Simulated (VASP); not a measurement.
# Hf2S (P4/nmm) in VASP: notebook

The runs below take Hf2S through single point, relaxation of cell and atoms, with PBE.

Everything below comes from runs of VASP 6.6.1. Logs are shortened: lines on timing, memory, paths and dates and some standing lists are left out, and cuts for length are marked.

**1. The cell of the first run**

The structure is tetragonal, space group P4/nmm (No. 129). Conventional cell: a = 3.854 Å, b = 3.854 Å, c = 7.288 Å, α = 90.00°, β = 90.00°, γ = 90.00°. Within 3.6 Å of Hf (site symmetry -4m2) lie 8 Hf at 2.73 to 3.28 Å and 4 S at 2.75 Å. Within 3.5 Å of Hf (site symmetry 4mm) lie 5 S at 2.67 to 2.81 Å and 8 Hf at 3.28 to 3.37 Å. Within 3.5 Å of S (site symmetry 4mm) lie 9 Hf at 2.67 to 2.81 Å.

**2. Single point, PBE**

INCAR reads:

```
SYSTEM = Hf2S
PREC     = Accurate       ! precision mode
ENCUT    = 520            ! plane-wave cutoff, eV
EDIFF    = 1E-7           ! SCF threshold, eV
ISMEAR   = 0              ! smearing method
SIGMA    = 0.1            ! smearing width, eV
LREAL    = .False.        ! projectors in reciprocal space
LASPH    = .True.         ! aspherical terms in the spheres
NELM     = 80             ! most SCF steps
ALGO     = Normal         ! electronic algorithm
ISIF     = 2              ! what is computed and relaxed
LWAVE    = .False.        ! write WAVECAR
LCHARG   = .False.        ! write CHGCAR
GGA      = PE             ! functional
NBANDS   = 35             ! bands
```

KPOINTS reads:

```
regular mesh
0
Gamma
  4 4 4
  0 0 0
```

POSCAR reads:

```
Hf2S
1.0
    3.8543346166      0.0000000000      0.0000000000
    0.0000000000      3.8543346166      0.0000000000
    0.0000000000      0.0000000000      7.2884867704
Hf S
4 2
Direct
    0.0000000000      0.0000000000      0.0000000000
    0.5000000000      0.5000000000      0.0000000000
    0.0000000000      0.5000000000      0.3639681036
    0.5000000000      0.0000000000      0.6360318964
    0.0000000000      0.5000000000      0.7300030422
    0.5000000000      0.0000000000      0.2699969578
```

Potentials or basis: VASP PAW PBE potentials, release 64 (Hf_pv, S).

Run with:

```bash
$ cat potpaw_PBE.64/Hf_pv/POTCAR potpaw_PBE.64/S/POTCAR > POTCAR
$ mpirun -np 1 vasp_std > vasp.out
```

OUTCAR:

```text
SYSTEM = Hf2S
   PREC = Accurate
   ENCUT = 520
   EDIFF = 1E-7
   ISMEAR = 0
   LREAL = .False.
   LASPH = .True.
   NELM = 80
   ISIF = 2
   GGA = PE

 ion  position               nearest neighbor table
   1  0.000  0.000  0.000-   2 2.73   2 2.73   2 2.73   2 2.73   5 2.75   6 2.75   6 2.75   5 2.75
                             3 3.28   4 3.28   3 3.28   4 3.28
   2  0.500  0.500  0.000-   1 2.73   1 2.73   1 2.73   1 2.73   6 2.75   6 2.75   5 2.75   5 2.75
                             3 3.28   3 3.28   4 3.28   4 3.28
   3  0.000  0.500  0.364-   5 2.67   6 2.81   6 2.81   6 2.81   6 2.81   1 3.28   2 3.28   2 3.28
                             1 3.28   4 3.37   4 3.37   4 3.37   4 3.37
   4  0.500  0.000  0.636-   6 2.67   5 2.81   5 2.81   5 2.81   5 2.81   1 3.28   1 3.28   2 3.28
                             2 3.28   3 3.37   3 3.37   3 3.37   3 3.37
   5  0.000  0.500  0.730-   3 2.67   2 2.75   1 2.75   1 2.75   2 2.75   4 2.81   4 2.81   4 2.81
                             4 2.81
   6  0.500  0.000  0.270-   4 2.67   2 2.75   1 2.75   2 2.75   1 2.75   3 2.81   3 2.81   3 2.81
                             3 2.81

  LATTYP: Found a simple tetragonal cell.
 ALAT       =     3.8543346166
 C/A-ratio  =     1.8909844358

  Lattice vectors:

 A1 = (   3.8543346166,   0.0000000000,   0.0000000000)
 A2 = (   0.0000000000,   3.8543346166,   0.0000000000)
 A3 = (   0.0000000000,   0.0000000000,   7.2884867704)

Analysis of symmetry for initial positions (statically):
=====================================================================
 Subroutine PRICEL returns:
 Original cell was already a primitive cell.

 Routine SETGRP: Setting up the symmetry group for a
 simple tetragonal supercell.

 Subroutine GETGRP returns: Found 16 space group operations
 (whereof  8 operations were pure point group operations)
 out of a pool of 16 trial point group operations.

The static configuration has the point symmetry D_2d.
 The point group associated with its full space group is D_4h.

Analysis of symmetry for dynamics (positions and initial velocities):
=====================================================================
 Subroutine PRICEL returns:
 Original cell was already a primitive cell.

 Routine SETGRP: Setting up the symmetry group for a
 simple tetragonal supercell.

 Subroutine GETGRP returns: Found 16 space group operations
 (whereof  8 operations were pure point group operations)
 out of a pool of 16 trial point group operations.

The dynamic configuration has the point symmetry D_2d.
 The point group associated with its full space group is D_4h.

 Subroutine INISYM returns: Found 16 space group operations
 (whereof  8 operations are pure point group operations),
 and found     1 'primitive' translations

----------------------------------------------------------------------------------------

                                     Primitive cell

  volume of cell :     108.2770

  direct lattice vectors                    reciprocal lattice vectors
     3.854334617  0.000000000  0.000000000     0.259448154  0.000000000  0.000000000
     0.000000000  3.854334617  0.000000000     0.000000000  0.259448154  0.000000000
     0.000000000  0.000000000  7.288486770     0.000000000  0.000000000  0.137202691

  length of vectors
     3.854334617  3.854334617  7.288486770     0.259448154  0.259448154  0.137202691

  position of ions in fractional coordinates (direct lattice)
     0.000000000  0.000000000  0.000000000
     0.500000000  0.500000000  0.000000000
     0.000000000  0.500000000  0.363968104
     0.500000000  0.000000000  0.636031896
     0.000000000  0.500000000  0.730003042
     0.500000000  0.000000000  0.269996958

  ion indices of the primitive-cell ions
   primitive index   ion index
                 1           1
                 2           2
                 3           3
                 4           4
                 5           5
                 6           6

----------------------------------------------------------------------------------------

 KPOINTS: regular mesh

Automatic generation of k-mesh.
 Grid dimensions read from file:
 generate k-points for:    4    4    4

 Generating k-lattice:

  Cartesian coordinates                     Fractional coordinates (reciprocal lattice)
     0.064862038  0.000000000  0.000000000     0.250000000  0.000000000  0.000000000
     0.000000000  0.064862038  0.000000000     0.000000000  0.250000000  0.000000000
     0.000000000  0.000000000  0.034300673     0.000000000  0.000000000  0.250000000

  Length of vectors
     0.064862038  0.064862038  0.034300673

  Shift w.r.t. Gamma in fractional coordinates (k-lattice)
     0.000000000  0.000000000  0.000000000

 Subroutine IBZKPT returns following result:
 ===========================================

 Found     18 irreducible k-points:

 Following reciprocal coordinates:
            Coordinates               Weight
  0.000000  0.000000  0.000000      1.000000
  0.250000  0.000000  0.000000      4.000000
  0.500000  0.000000  0.000000      2.000000
  0.250000  0.250000  0.000000      4.000000
  0.500000  0.250000  0.000000      4.000000
  0.500000  0.500000  0.000000      1.000000
[... 10 lines left out ...]
  0.500000  0.250000  0.500000      4.000000
  0.500000  0.500000  0.500000      1.000000
   k-points           NKPTS =     18   k-points in BZ     NKDIM =     18   number of bands    NBANDS=     35
   number of dos      NEDOS =    301   number of ions     NIONS =      6
   total plane-waves  NPLWV =  48600
   dimension x,y,z NGX =    30 NGY =   30 NGZ =   54
   dimension x,y,z NGXF=    60 NGYF=   60 NGZF=  108
   ions per type =               4   2
   NGX,Y,Z   is equivalent  to a cutoff of  12.94, 12.94, 12.32 a.u.
   NGXF,Y,Z  is equivalent  to a cutoff of  25.88, 25.88, 24.63 a.u.
 SYSTEM =  Hf2S
   PREC   = accura    normal or accurate (medium, high low for compatibility)
   ISTART =      0    job   : 0-new  1-cont  2-samecut
   ICHARG =      2    charge: 1-file 2-atom 10-const
   ISPIN  =      1    spin polarized calculation?
   LNONCOLLINEAR =      F non collinear calculations
   LSORBIT =      F    spin-orbit coupling
   LASPH  =      T    aspherical Exc in radial PAW
   ENCUT  =  520.0 eV  38.22 Ry    6.18 a.u.   7.17  7.17 13.55*2*pi/ulx,y,z
   NELM   =     80;   NELMIN=  2; NELMDL= -5     # of ELM steps
   EDIFF  = 0.1E-06   stopping-criterion for ELM
   LREAL  =      F    real-space projection
   EDIFFG = 0.1E-05   stopping-criterion for IOM
   NSW    =      0    number of steps for IOM
   IBRION =     -1    ionic relax: 0-MD 1-quasi-New 2-CG
   NFREE  =      0    steps in history (QN), initial steepest desc. (CG)
   ISIF   =      2    stress and relaxation
   ISYM   =      2    0-nonsym 1-usesym 2-fastsym
   POTIM  = 0.5000    time-step for ionic-motion
   TEBEG  =    0.0;   TEEND  =   0.0 temperature during run
   PSTRESS=    0.0 pullay stress
   NELECT =      52.0000    total number of electrons
   NUPDOWN=      -1.0000    fix difference up-down
   EMIN   =  10.00;   EMAX   =-10.00  energy-range for DOS
   EFERMI =   0.00;   METHOD = LEGACY
   ISMEAR =     0;   SIGMA  =   0.10  broadening in eV -4-tet -1-fermi 0-gaus
   EFERMI_NEDOS =   21; number of points for ismear=-14 and -15
   IALGO  =     38    algorithm
   IMIX   =      4    mixing-type and parameters
     AMIX     =   0.40;   BMIX     =  1.00
     AMIX_MAG =   1.60;   BMIX_MAG =  1.00
  volume/ion in A,a.u.               =      18.05       121.78
  Fermi-wavevector in a.u.,A,eV,Ry     =   1.282027  2.422680 22.362448  1.643594
  Thomas-Fermi vector in A             =   2.414363
   LORBIT       =      0    0 simple, 1 ext, 2 COOP (PROOUT), +10 PAW based schemes
   GGA     = PE    functional components
   LHFCALC =     F    Hartree Fock is set to
   AEXX    =    0.0000 exact exchange contribution
   IVDW    =     0    specifies the selected vdW correction
   LEPSILON=     F    determine dielectric tensor
   LRPA    =     F    only Hartree local field effects (RPA)
 non-spin polarized calculation
 Gauss-broadening in eV      SIGMA  =   0.10
  energy-cutoff  :      520.00
  volume of cell :      108.28
 maximum number of plane-waves:      2940
 NGX is ok and might be reduce to    30
   NGX = 15   NGY = 15   NGZ = 27

 number of electron      52.0000008 magnetization

 Free energy of the ion-electron system (eV)
  ---------------------------------------------------
  ext. energy  EPLUGINS =         0.00000000
  ---------------------------------------------------
  free energy    TOTEN  =       -51.49427245 eV

  energy without entropy =      -51.47070797  energy(sigma->0) =      -51.48249021

 E-fermi :   7.2121     XC(G=0): -11.7099

 val. band max:        7.1559399741   @ k =   0.5000   0.0000   0.2500
 cond. band min:       7.2122770617   @ k =   0.2500   0.0000   0.0000
 fundamental gap:      0.0563370876
 Fermi energy:         7.2120827306

 k-point     1 :       0.0000    0.0000    0.0000
  band No.  band energies     occupation
      1     -24.2243      2.00000
      2     -24.2243      2.00000
      3     -24.0988      2.00000
      4     -24.0988      2.00000
      5     -23.9886      2.00000
      6     -23.9259      2.00000
[... 27 lines left out ...]
     34       9.3243      0.00000
     35      10.0808      0.00000

 k-point     2 :       0.2500    0.0000    0.0000
  band No.  band energies     occupation
      1     -24.2579      2.00000
      2     -24.2015      2.00000
      3     -24.1749      2.00000
      4     -24.1132      2.00000
      5     -23.9483      2.00000
      6     -23.9077      2.00000
[... 27 lines left out ...]
     34      10.6989      0.00000
     35      10.8165      0.00000
[... 568 lines left out ...]
     34      10.1179      0.00000
     35      11.2042      0.00000

 k-point    18 :       0.5000    0.5000    0.5000
  band No.  band energies     occupation
      1     -24.3075      2.00000
      2     -24.3075      2.00000
      3     -24.1307      2.00000
      4     -24.1307      2.00000
      5     -23.9864      2.00000
      6     -23.9864      2.00000
[... 27 lines left out ...]
     34      10.3920      0.00000
     35      10.6213      0.00000

------------------------ aborting loop because EDIFF is reached ----------------------------------------

  FORCE on cell =-STRESS in cart. coord.  units (eV):
  Direction    XX          YY          ZZ          XY          YZ          ZX
  --------------------------------------------------------------------------------------
  -------------------------------------------------------------------------------------
  Total       -0.5397622     -0.5397622     -0.2357916      0.0000000      0.0000000      0.0000000
  in kB       -7.9868745     -7.9868745     -3.4890133      0.0000000      0.0000000      0.0000000
  external PRESSURE =      -6.4875874 kB  Pullay stress =       0.0000000 kB

 VOLUME and BASIS-vectors are now :
 -----------------------------------------------------------------------------
  energy-cutoff  :      520.00
  volume of cell :      108.28
      direct lattice vectors                 reciprocal lattice vectors
     3.854334617  0.000000000  0.000000000     0.259448154  0.000000000  0.000000000
     0.000000000  3.854334617  0.000000000     0.000000000  0.259448154  0.000000000
     0.000000000  0.000000000  7.288486770     0.000000000  0.000000000  0.137202691

 POSITION                                       TOTAL-FORCE (eV/Angst)
 -----------------------------------------------------------------------------------
      0.00000      0.00000      0.00000        -0.000000     -0.000000     -0.000000
      1.92717      1.92717      0.00000         0.000000      0.000000     -0.000000
      0.00000      1.92717      2.65278        -0.000000     -0.000000     -0.020267
      1.92717      0.00000      4.63571        -0.000000     -0.000000      0.020267
      0.00000      1.92717      5.32062         0.000000     -0.000000     -0.023579
      1.92717      0.00000      1.96787        -0.000000     -0.000000      0.023579
 -----------------------------------------------------------------------------------
    total drift:                                0.000000      0.000000      0.000000

  FREE ENERGIE OF THE ION-ELECTRON SYSTEM (eV)
  ---------------------------------------------------
  free  energy   TOTEN  =       -51.4942724478 eV

  energy  without entropy=      -51.4707079738  energy(sigma->0) =      -51.48249021
```

Wall time 69 s (1 thread of Intel Xeon Platinum 8488C (Sapphire Rapids), shared host); peak memory 0.23 GiB.

Results:

```
Free energy            : -51.4943 eV
Pressure               : -0.6 GPa
Largest force          : 0.024 eV/Å
Band gap on the k mesh : zero (band 26 reaches 7.92 eV, above the bottom of band 27 at 6.60 eV)
```

Forces on the atoms (eV/Å):
```
Hf   0.000  0.000  0.000
Hf   0.000  0.000  0.000
Hf   0.000  0.000 -0.020
Hf   0.000  0.000  0.020
S    0.000  0.000 -0.024
S    0.000  0.000  0.024
```

Levels at points of the mesh, in eV from the Fermi level:
```csv
k point,band 23,band 24,band 25,band 26,band 27,band 28,band 29,band 30
"(0.00, 0.00, 0.00)",-2.88,-1.86,-0.83,-0.53,0.10,0.10,0.56,1.26
"(0.50, 0.00, 0.00)",-1.15,-1.15,0.25,0.25,1.28,1.28,1.28,1.28
"(0.50, 0.50, 0.00)",-1.64,-1.64,-0.72,-0.72,1.54,1.54,2.85,2.85
"(0.00, 0.00, 0.50)",-2.02,-1.82,-1.50,-0.61,-0.61,-0.59,-0.07,0.32
"(0.50, 0.00, 0.50)",-0.28,-0.28,-0.12,-0.12,0.73,0.73,1.50,1.50
"(0.50, 0.50, 0.50)",-1.63,-1.63,-1.27,-1.27,1.64,1.64,3.01,3.01
```

Caveat: the k points lie up to 0.41 Å⁻¹ apart; spin-orbit coupling is left out, which moves the levels of the heavy elements.

(Continued in part 2 of 2.)
